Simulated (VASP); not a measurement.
Input of a VASP 6.6.1 run:

The input INCAR:

```
SYSTEM = Si12N16O
ALGO     = Normal         ! electronic algorithm
EDIFF    = 1E-6           ! SCF threshold, eV
ENCUT    = 1000           ! plane-wave cutoff, eV
GGA      = PE             ! functional
GGA_COMPAT= .FALSE.      
ISIF     = 2              ! what is computed and relaxed
ISMEAR   = -1             ! smearing method
LASPH    = .TRUE.         ! aspherical terms in the spheres
LCHARG   = .FALSE.        ! write CHGCAR
LREAL    = Auto         
LWAVE    = .FALSE.        ! write WAVECAR
NBANDS   = 87             ! bands
NELM     = 120            ! most SCF steps
PREC     = Accurate       ! precision mode
SIGMA    = 0.01           ! smearing width, eV
```

The input KPOINTS:

```
k-points
0
G
  1 1 1
  0 0 0
```

POSCAR

```
Si12N16O
1.0
    7.6633883300      0.0000000000      0.0000000000
   -3.8316941700      6.6366889800      0.0000000000
    0.0000000000      0.0000000000      5.8522780000
Si N O
12 16 1
Direct
    0.2316667179      0.8245491112      0.3798525976
    0.4047337524      0.2267526781      0.1311361149
    0.8275934719      0.5968634378      0.1301459022
    0.1844248535      0.4095985224      0.3822969449
    0.5963215003      0.7667214804      0.3779130110
    0.7818808111      0.1888708366      0.1505405246
    0.2318169381      0.8215116026      0.8791282642
    0.4087136414      0.2287375534      0.6307367832
    0.8240160002      0.5883652243      0.6266932295
    0.1862295895      0.4116768178      0.8814408680
    0.6088183043      0.7659400667      0.8727633923
    0.7849988060      0.1829633728      0.6311976294
    0.3379795665      0.6705578660      0.3755342791
    0.6681701394      0.3344080168      0.1362554889
    0.9691312912      0.6718167769      0.3796224308
    0.2989512016      0.9647578814      0.1284069212
    0.6703805416      0.7003294887      0.1304972183
    0.3254309911      0.2874571953      0.3811356877
    0.0420719603      0.3358534665      0.1321929683
    0.7179563571      0.0339093787      0.3888145778
    0.3453563056      0.6726905560      0.8802949894
    0.6698907630      0.3278419414      0.6282157136
    0.9669479921      0.6658180025      0.8780428749
    0.2999494734      0.9650123758      0.6310887829
    0.6458546896      0.6678075488      0.6188233027
    0.3367852219      0.2981592185      0.8811901964
    0.0443750112      0.3483004864      0.6324364632
    0.7101788249      0.0498970196      0.8922783572
   -0.1390188117     -0.0153650413     -0.1672449600
```

Potentials or basis: VASP PAW PBE potentials, release 64 (Si, N_h, O_h).

Run with:

```sh
$ cat potpaw_PBE.64/Si/POTCAR potpaw_PBE.64/N_h/POTCAR potpaw_PBE.64/O_h/POTCAR > POTCAR
$ mpirun -np 1 vasp_gam > vasp.out
```

Question: Estimate the largest force.

Answer: 0.179 eV/Å.

Question: Estimate the pressure.

Answer: 2.7 GPa.

Forces on the atoms (eV/Å):
```
Si   0.000  0.002 -0.003
Si  -0.010 -0.002  0.000
Si  -0.011  0.005  0.011
Si   0.001 -0.003 -0.001
Si  -0.009 -0.016 -0.007
Si   0.006  0.020 -0.014
Si   0.015  0.008 -0.012
Si  -0.020 -0.002  0.000
Si  -0.010  0.019 -0.013
Si   0.007  0.010  0.015
Si   0.022  0.035  0.016
Si  -0.031  0.025 -0.012
N   -0.007 -0.004  0.011
N    0.000  0.006 -0.003
N    0.002 -0.005 -0.001
N    0.001  0.004  0.000
N   -0.007 -0.015  0.001
N   -0.004 -0.006 -0.002
N    0.004  0.015  0.007
N   -0.011  0.004 -0.004
N    0.021  0.014 -0.010
N   -0.028  0.029 -0.013
N    0.004  0.001 -0.006
N   -0.001  0.004 -0.004
N   -0.002 -0.012 -0.026
N   -0.002  0.001  0.003
N    0.011 -0.044  0.015
N   -0.019  0.049 -0.023
O    0.079 -0.143  0.073
```

Caveat: the k points lie up to 1.07 Å⁻¹ apart, too coarse for converged energies, forces and pressures.

Time and hardware: the PBE single point behind this (29 atoms in its input) needed 95 s on one MPI rank of AMD EPYC 7R13 (Zen 3). The host was shared with other jobs.
